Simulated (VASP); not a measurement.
# PN in VASP: notebook, part 2 of 2

VASP 6.6.1.

## Step 4: Single point, PBE+D3(BJ), collinear spin, ferromagnetic start

This run uses another cell than the first one, of 9.22 Å³/atom.

The input, INCAR:

```
SYSTEM = PN
PREC = Accurate
ENCUT = 600
EDIFF = 1E-6
ISMEAR = 0
SIGMA = 0.1
LREAL = .FALSE.
LASPH = .TRUE.
NELM = 200
ALGO = Normal
ISIF = 2
LWAVE = .FALSE.
LCHARG = .FALSE.
ISPIN = 2
MAGMOM = 0 1
LORBIT = 11
GGA = PE
IVDW = 12
NBANDS = 16
GGA_COMPAT = .FALSE.
```

The input, KPOINTS:

```
regular mesh
0
G
  6 6 6
  0 0 0
```

The input, POSCAR:

```
PN
1.0
    2.6414599565      0.0000000000      0.0000000000
    0.0000000000      2.6414599565      0.0000000000
    0.0000000000      0.0000000000      2.6414599565
P N
1 1
Direct
    0.0000000000      0.0000000000      0.0000000000
    0.5000000000      0.5000000000      0.5000000000
```

The run is started by

```sh
> cat potpaw_PBE.64/P/POTCAR potpaw_PBE.64/N/POTCAR > POTCAR
> mpirun -np 1 vasp_std > vasp.out
```

Wall time 7.8 s (1 thread of Intel Xeon 8259CL, shared host); peak memory 0.15 GiB.

It converged, with:

```
Free energy                                           : -10.6938 eV
Pressure                                              : -0.4 GPa
Band gap on the k mesh                                : zero (filled and empty bands overlap)
Net moment                                            : 0.00 μB per cell
Valence electrons inside the program's atomic spheres : P 2.21; N 3.53
Dispersion energy per atom                            : -0.358 eV
```

Levels at points of the mesh, in eV from the Fermi level:
Spin up:
| k point | band 2 | band 3 | band 4 | band 5 | band 6 | band 7 | band 8 | band 9 |
| --- | --- | --- | --- | --- | --- | --- | --- | --- |
| (0.00, 0.00, 0.00) | -5.73 | -3.20 | -3.20 | -3.20 | 4.87 | 4.87 | 7.60 | 7.60 |
| (0.50, 0.00, 0.00) | -14.13 | -1.22 | -1.22 | -0.38 | 1.73 | 4.01 | 4.01 | 7.72 |
| (0.50, 0.50, 0.00) | -9.32 | -9.17 | -9.17 | -0.17 | 4.86 | 4.86 | 6.18 | 10.30 |
| (0.50, 0.50, 0.50) | -5.32 | -5.32 | -5.32 | -5.26 | -3.70 | -3.70 | -3.70 | 15.87 |
Spin down:
```
           k point  band 1  band 2  band 3  band 4  band 5  band 6  band 7  band 8  band 9  band 10
(0.00, 0.00, 0.00)  -20.03   -5.73   -3.20   -3.20   -3.20    4.87    4.87    7.60    7.60     7.60
(0.50, 0.00, 0.00)  -16.46  -14.13   -1.22   -1.22   -0.38    1.73    4.01    4.01    7.72    14.00
(0.50, 0.50, 0.00)  -14.09   -9.32   -9.17   -9.17   -0.17    4.86    4.86    6.18   10.30    12.66
(0.50, 0.50, 0.50)  -12.47   -5.32   -5.32   -5.32   -5.26   -3.70   -3.70   -3.70   15.87    15.87
```

Caveat: the k points lie up to 0.40 Å⁻¹ apart, too coarse for converged energies and pressures of a metal.

## Step 5: Relaxation of cell and atoms, PBE+D3(BJ)

The input, INCAR:

```
  PREC = Accurate
  ENCUT = 600
  EDIFF = 1E-7
  ISMEAR = 0
  SIGMA = 0.1
  LREAL = False
  LASPH = True
  NELM = 120
  ALGO = Normal
  ISIF = 3
  LWAVE = False
  LCHARG = False
  GGA = PE
  IVDW = 12
  IBRION = 2
  NSW = 90
  EDIFFG = -0.04
  GGA_COMPAT = False
  NELMIN = 4
```

The input, KPOINTS:

```
Automatic mesh
0
Gamma
  6 6 6
```

The input, POSCAR:

```
PN
1.0
    2.6164674996      0.0000000000      0.0000000000
    0.0000000000      2.6164674996      0.0000000000
    0.0000000000      0.0000000000      2.7179049635
P N
1 1
Direct
    0.0000000000      0.0000000000      0.0000000000
    0.5000000000      0.5000000000      0.5000000000
```

The run is started by

```sh
> cat potpaw_PBE.64/P/POTCAR potpaw_PBE.64/N/POTCAR > POTCAR
> mpirun -np 1 vasp_std > vasp.out
```

Wall time 18 s (1 thread of Intel Xeon 8259CL, shared host); peak memory 0.15 GiB.

Results (log left out):

```
Free energy                           : -10.6941 eV
Relaxed volume                        : 9.18 Å³/atom
Relaxed cell                          : a = 2.637 Å, b = 2.637 Å, c = 2.641 Å, α = 90.00°, β = 90.00°, γ = 90.00°
Space group after relaxing (to 0.1 Å) : Pm-3m (No. 221)
Energy gained by relaxing             : 12.2 meV/atom
Ionic steps                           : 6
Pressure after relaxing               : 0.2 GPa
Band gap on the k mesh                : zero (bands 5 and 6 overlap by 4.60 eV)
Dispersion energy per atom            : -0.359 eV
```

Stress tensor (GPa, compression positive):
```
 0.53  0.00  0.00
 0.00  0.53  0.00
 0.00  0.00 -0.38
```

Step by step:
```csv
step,energy change (eV),largest force (eV/Å),pressure (GPa),volume (Å³)
1,0.0000,0.0000,0.35,18.61
2,-0.0222,0.0000,-2.41,18.65
3,-0.0223,0.0000,-2.44,18.66
4,-0.0232,0.0000,1.09,18.28
5,-0.0241,0.0000,-0.43,18.43
6,-0.0243,0.0000,0.22,18.36
```

Final structure:
```yaml
crystal:
  lattice:
    - [2.63691, 0.00000, 0.00000]
    - [0.00000, 2.63691, 0.00000]
    - [0.00000, 0.00000, 2.64080]
  atoms:
    - { symbol: P, position: [0.00000, 0.00000, 0.00000] }
    - { symbol: N, position: [0.50000, 0.50000, 0.50000] }
```

Levels at points of the mesh, in eV from the Fermi level:
```csv
k point,band 1,band 2,band 3,band 4,band 5,band 6,band 7,band 8,band 9
"(0.00, 0.00, 0.00)",-20.09,-5.72,-3.25,-3.21,-3.21,4.84,4.86,7.61,7.63
"(0.50, 0.00, 0.00)",-16.50,-14.17,-1.25,-1.23,-0.38,1.74,3.99,4.04,7.70
"(0.50, 0.50, 0.00)",-14.11,-9.32,-9.21,-9.21,-0.19,4.85,4.85,6.18,10.28
"(0.00, 0.00, 0.50)",-16.51,-14.19,-1.23,-1.23,-0.35,1.75,4.03,4.03,7.70
"(0.50, 0.00, 0.50)",-14.12,-9.35,-9.22,-9.21,-0.17,4.87,4.88,6.21,10.32
"(0.50, 0.50, 0.50)",-12.49,-5.36,-5.36,-5.36,-5.24,-3.73,-3.73,-3.71,15.87
```

Caveat: the k points lie up to 0.40 Å⁻¹ apart in the final cell, too coarse for converged energies and pressures of a metal.

## Step 6: Single point, PBE+D3(BJ)

This run uses another cell than the first one, of 9.23 Å³/atom.

The input, INCAR:

```
PREC = Accurate
ENCUT = 600
EDIFF = 1E-6
ISMEAR = 0
SIGMA = 0.1
LREAL = False
LASPH = True
NELM = 120
ALGO = Normal
ISIF = 2
LWAVE = False
LCHARG = False
GGA = PE
IVDW = 12
NBANDS = 12
GGA_COMPAT = False
```

The input, KPOINTS:

```
regular mesh
0
Gamma
  20 20 20
```

The input, POSCAR:

```
PN
1.0
    2.6429868548      0.0000000000      0.0000000000
    0.0000000000      2.6429868548      0.0000000000
    0.0000000000      0.0000000000      2.6429868548
P N
1 1
Direct
    0.0000000000      0.0000000000      0.0000000000
    0.5000000000      0.5000000000      0.5000000000
```

Potentials or basis: VASP PAW PBE potentials, release 64 (P, N).

The run is started by

```sh
> cat potpaw_PBE.64/P/POTCAR potpaw_PBE.64/N/POTCAR > POTCAR
> mpirun -np 1 vasp_std > vasp.out
```

OUTCAR:

```text
PREC = Accurate
   ENCUT = 600
   EDIFF = 1E-6
   ISMEAR = 0
   LREAL = False
   LASPH = True
   NELM = 120
   ISIF = 2
   GGA = PE
   IVDW = 12
 IVDW          = 12

 ion  position               nearest neighbor table
   1  0.000  0.000  0.000-   2 2.29   2 2.29   2 2.29   2 2.29   2 2.29   2 2.29   2 2.29   2 2.29

   2  0.500  0.500  0.500-   1 2.29   1 2.29   1 2.29   1 2.29   1 2.29   1 2.29   1 2.29   1 2.29

  LATTYP: Found a simple cubic cell.
 ALAT       =     2.6429868548

  Lattice vectors:

 A1 = (   2.6429868548,   0.0000000000,   0.0000000000)
[... 550 lines left out ...]

 Edisp (eV)   -0.71485

 E8    (eV) :    -0.2440

  FORCE on cell =-STRESS in cart. coord.  units (eV):
  Direction    XX          YY          ZZ          XY          YZ          ZX
  --------------------------------------------------------------------------------------
  -------------------------------------------------------------------------------------
  Total      -0.04954    -0.04954    -0.04954     0.00000     0.00000     0.00000
  in kB      -4.29931    -4.29931    -4.29931     0.00000     0.00000     0.00000
  external pressure =       -4.30 kB  Pullay stress =        0.00 kB

 VOLUME and BASIS-vectors are now :
 -----------------------------------------------------------------------------
  energy-cutoff  :      600.00
  volume of cell :       18.46
      direct lattice vectors                 reciprocal lattice vectors
     2.642986855  0.000000000  0.000000000     0.378359808  0.000000000  0.000000000
     0.000000000  2.642986855  0.000000000     0.000000000  0.378359808  0.000000000
     0.000000000  0.000000000  2.642986855     0.000000000  0.000000000  0.378359808

 POSITION                                       TOTAL-FORCE (eV/Angst)
 -----------------------------------------------------------------------------------
      0.00000      0.00000      0.00000         0.000000      0.000000      0.000000
      1.32149      1.32149      1.32149         0.000000      0.000000      0.000000
 -----------------------------------------------------------------------------------
    total drift:                                0.000000     -0.000000     -0.000000

  FREE ENERGIE OF THE ION-ELECTRON SYSTEM (eV)
  ---------------------------------------------------
  free  energy   TOTEN  =       -10.7627587986 eV

  energy  without entropy=      -10.7596989568  energy(sigma->0) =      -10.76122888
```

OSZICAR:

```text
N       E                     dE             d eps       ncg     rms          rms(c)
DAV:   1     0.209047337194E+02    0.20905E+02   -0.57177E+03  6960   0.847E+02
DAV:   2    -0.985545520330E+01   -0.30760E+02   -0.29226E+02  9340   0.168E+02
DAV:   3    -0.108968992325E+02   -0.10414E+01   -0.10321E+01  8488   0.252E+01
DAV:   4    -0.108997813140E+02   -0.28821E-02   -0.28816E-02  7476   0.157E+00
DAV:   5    -0.108997899308E+02   -0.86168E-05   -0.86172E-05  8308   0.854E-02    0.794E+00
DAV:   6    -0.101534319224E+02    0.74636E+00   -0.87110E+00  7876   0.140E+01    0.399E+00
DAV:   7    -0.100500021618E+02    0.10343E+00   -0.71296E-01  7736   0.507E+00    0.277E+00
DAV:   8    -0.100498869282E+02    0.11523E-03   -0.51898E-02  7548   0.185E+00    0.604E-01
DAV:   9    -0.100479176048E+02    0.19693E-02   -0.57896E-03  7908   0.502E-01    0.152E-01
DAV:  10    -0.100479150500E+02    0.25548E-05   -0.36918E-04  7780   0.147E-01    0.788E-02
DAV:  11    -0.100479091058E+02    0.59442E-05   -0.20705E-05  8208   0.289E-02    0.136E-02
DAV:  12    -0.100479087590E+02    0.34686E-06   -0.72693E-07  4152   0.791E-03
   1 F= -.10762759E+02 E0= -.10761229E+02  d E =-.305984E-02
```

stdout:

```text
POSCAR found type information on POSCAR P N
 POSCAR found :  2 types and       2 ions
 scaLAPACK will be used
 LDA part: xc-table for (Slater+PW92), standard interpolation
 POSCAR, INCAR and KPOINTS ok, starting setup
 FFT: planning ... GRIDC
 FFT: planning ... GRID_SOFT
 FFT: planning ... GRID
 WAVECAR not read
 entering main loop
```

Run time: 27 s. Hardware: 1 thread of Intel Xeon 8259CL, shared host; peak memory 0.2 GiB.

Results:

* Free energy: -10.7628 eV
* Pressure: -0.4 GPa
* Band gap on the k mesh: zero (bands 5 and 6 overlap by 4.62 eV)
* Dispersion energy per atom: -0.357 eV

## Step 7: Overview

```tsv
task	spin	cell	k mesh	gap on the mesh (eV)	pressure (GPa)
single point	off	a = 2.616, b = 2.616, c = 2.718 Å, 2 atoms	6 × 6 × 4	none	-0.4
single point	off	a = 2.641, b = 2.641, c = 2.642 Å, 2 atoms	6 × 6 × 6	none	-0.5
single point	collinear, ferromagnetic start	a = 2.641 Å, 2 atoms	6 × 6 × 6	none	-0.4
relaxation of cell and atoms	off	relaxed from a = 2.616, b = 2.616, c = 2.718 Å, 2 atoms	6 × 6 × 6	none	0.2
single point	off	a = 2.643 Å, 2 atoms	20 × 20 × 20	none	-0.4
```

Alike in all rows: level PBE+D3(BJ); potentials or basis VASP PAW PBE potentials, release 64 (P, N); cutoff (eV) 600; smearing gaussian 0.1 eV.

Caveats: some runs use coarse meshes.

Absolute energies hang on the potentials; compare differences alone.
